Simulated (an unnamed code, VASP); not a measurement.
Two plane-wave programs on Li3H8

```
Li H
1.0
     3.99777    0.00000    0.00000
    -1.99889    3.46217    0.00000
     0.00000    0.00000    7.28178
Li H
3 8
Direct
  0.33333 0.66667 0.65144
  0.66667 0.33333 0.34856
  0.00000 0.00000 0.50000
  0.75268 0.00000 0.00000
  0.00000 0.75268 0.00000
  0.24732 0.24732 0.00000
  0.24732 0.00000 0.00000
  0.00000 0.24732 0.00000
  0.75268 0.75268 0.00000
  0.33333 0.66667 0.39051
  0.66667 0.33333 0.60949
```

Alike in both runs: functional PBE; k mesh 6 × 6 × 4; occupations gaussian, width 0.1 eV; no spin polarisation.

The unnamed code relaxed the structure, and its values are those at the end. VASP's run is a single point on that final structure, the one shown.

|  | VASP | unnamed code |
| --- | --- | --- |
| version | VASP 6.6.1 | unnamed code |
| potentials or method | VASP PAW PBE potentials, release 64 (Li_sv, H) | scalar-relativistic, plane waves, PAW |
| plane-wave cutoff (eV) | 520 | 420 |
| valence electrons in the cell | 17 | 17 |

VASP gave:

```
gap on the k mesh at the Fermi level (eV) : none
rms of the force components (eV/Å)        : 0.006
```

Task: Estimate the unnamed code's values.

Result: gap on the k mesh at the Fermi level (eV): none; rms of the force components (eV/Å): 0.005.

A gap of «none» marks a metal or a gap that the smearing closes.

Noted on VASP's run: the cutoff is under 1.25 times that of the potentials, so the pressure is a little rough.

Time and hardware:

- unnamed code: 45 s of wall time on 1 thread of an Intel Xeon Platinum 8375C (Ice Lake), started by `dft run input.yaml --threads 1 --pin off --max-ram 2560MiB --backend cpu --events-out ev --progress --plain --runs-dir out`.

Each time is that of a single run on a shared host, so it is rough. The unnamed code's time covers its whole relaxation, of 17 steps. The unnamed code was a development build. These times show the scale of the cost.
